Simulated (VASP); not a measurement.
Crystal: NbH.

```
Nb H
1.0
    -1.60696    1.60696    1.98430
     1.60696   -1.60696    1.98430
     1.60696    1.60696   -1.98430
Nb H
1 1
Direct
  0.00000 0.00000 0.00000
  0.50000 0.50000 0.00000
```

Base run:

* Program: VASP 6.6.1
* Functional: r2SCAN
* Potentials or basis: VASP PAW PBE potentials, release 64 (Nb_sv, H)
* Cutoff: 520 eV
* k mesh: 14 × 14 × 14
* Occupations: gaussian, width 0.05 eV
* Spin: no spin polarisation

Its results: band gap on the k mesh zero (bands 7 and 8 overlap by 4.30 eV); pressure -3.7 GPa.

Question: The run is repeated on the same cell with these changes: functional from r2SCAN to LDA; potentials or basis from VASP PAW PBE potentials, release 64 (Nb_sv, H) to VASP PAW LDA potentials, release 64 (Nb_sv, H). What comes out?

Answer: Band gap on the k mesh zero (bands 7 and 8 overlap by 4.21 eV); pressure -11.2 GPa.

Caveats: the cell stands under tension; the PAW data sets were made with another functional, which shifts forces and pressure a little (at least some runs).

Wall-clock times with 2 atoms in the input: LDA single point, 27 s; r2SCAN single point, 1.8 min. They ran on one MPI rank of Intel Xeon Platinum 8488C (Sapphire Rapids). Launch command: `mpirun -np 1 vasp_std > vasp.out`. This isn't a like-for-like benchmark. The hosts were shared with other jobs.
